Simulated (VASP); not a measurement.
A run of VASP 6.6.1 is set up as follows.

File INCAR:

```
ALGO     = Fast           # electronic algorithm
EDIFF    = 1E-6           # SCF threshold, eV
ENCUT    = 520            # plane-wave cutoff, eV
GGA      = PE             # functional
ISIF     = 2              # what is computed and relaxed
ISMEAR   = -1             # smearing method
LASPH    = T              # aspherical terms in the spheres
LCHARG   = F              # write CHGCAR
LREAL    = F              # projectors in reciprocal space
LWAVE    = F              # write WAVECAR
NBANDS   = 26             # bands
NELM     = 100            # most SCF steps
PREC     = Accurate       # precision mode
SIGMA    = 0.02           # smearing width, eV
```

File KPOINTS:

```
k-points
0
Gamma
  8 8 8
```

POSCAR

```
InGaAs2
1.0
    2.1097126868      1.2025305436      6.8182496381
   -2.1097126868      1.2025305436      6.8182496381
    0.0000000000     -2.4050610872      6.8182496381
Ga In As
1 1 2
Direct
    0.9998668391     -0.0001331609      0.0001151117
    0.4986989379      0.4986989379      0.5018662836
    0.3708713491      0.3708713491      0.3690278255
    0.8805628739      0.8805628739      0.8789907792
```

Potentials or basis: VASP PAW PBE potentials, release 64 (Ga_d, In_d, As).

Launch:

```console
$ cat potpaw_PBE.64/Ga_d/POTCAR potpaw_PBE.64/In_d/POTCAR potpaw_PBE.64/As/POTCAR > POTCAR
$ mpirun -np 1 vasp_std > vasp.out
```

**Question.** Estimate the pressure.

**Answer.** 1.7 GPa.

**Question.** Estimate the band gap on the k mesh.

**Answer.** 0.05 eV (least direct gap 0.08 eV).

**Question.** What does it give for the largest force?

**Answer.** 0.065 eV/Å.

Forces in eV/Å, atoms in the order of the input:
```
Ga   0.000 -0.011  0.064
In   0.000 -0.008 -0.044
As   0.000  0.012  0.000
As   0.000  0.008 -0.021
```

Caveat: the cell differs from its parent crystal (uniaxial x strain +1.3%); spin-orbit coupling is left out, which moves the levels of the heavy elements. A k mesh can miss the band edges.

Timing: the PBE single point behind this (4 atoms in its input) needed 13 min of wall time on one MPI rank of AMD EPYC 9R45 (Zen 5). The host was shared with other jobs, which can slow a run.
